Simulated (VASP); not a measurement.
A run of VASP 6.6.1 is set up as follows.

INCAR

```
SYSTEM = Cd2SO
  PREC = Accurate
  ENCUT = 600
  EDIFF = 1E-6
  ISMEAR = 0
  SIGMA = 0.15
  LREAL = .FALSE.
  LASPH = .TRUE.
  NELM = 120
  ALGO = Normal
  ISIF = 2
  LWAVE = .FALSE.
  LCHARG = .TRUE.
  GGA = PE
  LELF = .TRUE.
  LVHAR = .TRUE.
  NBANDS = 26
  GGA_COMPAT = .FALSE.
```

The input KPOINTS:

```
Automatic mesh
0
G
  4 4 2
  0 0 0
```

File POSCAR:

```
Cd2SO
1.0
    3.1043980600      0.0000000000      0.0000000000
    0.0000000000      3.1043980600      0.0000000000
    0.0000000000      0.0000000000      6.7616682197
Cd S O
2 1 1
Direct
    0.5000000000      0.5000000000      0.2917675658
    0.5000000000      0.5000000000      0.7082324342
    0.0000000000      0.0000000000      0.0000000000
    0.0000000000      0.0000000000      0.5000000000
```

Potentials or basis: VASP PAW PBE potentials, release 64 (Cd, S, O).

The run is started by

```console
$ cat potpaw_PBE.64/Cd/POTCAR potpaw_PBE.64/S/POTCAR potpaw_PBE.64/O/POTCAR > POTCAR
$ mpirun -np 1 vasp_std > vasp.out
```

What does it give for the band gap on the k mesh?

Zero (bands 18 and 19 overlap by 0.72 eV).

Estimate the largest force.

0.006 eV/Å.

Predict the pressure.

0.6 GPa.

Forces in eV/Å, atoms in the order of the input:
```
Cd   0.000  0.000 -0.006
Cd   0.000  0.000  0.006
S    0.000  0.000  0.000
O    0.000  0.000  0.000
```

Caveat: the k points lie up to 0.51 Å⁻¹ apart, too coarse for converged energies and pressures of a metal; semilocal functionals underestimate gaps, and a narrow one can read as zero.

Run time: the PBE single point behind this (4 atoms in its input) took 28 s of wall time on one MPI rank of Intel Xeon 8481C. The host was shared, so the time is rough.
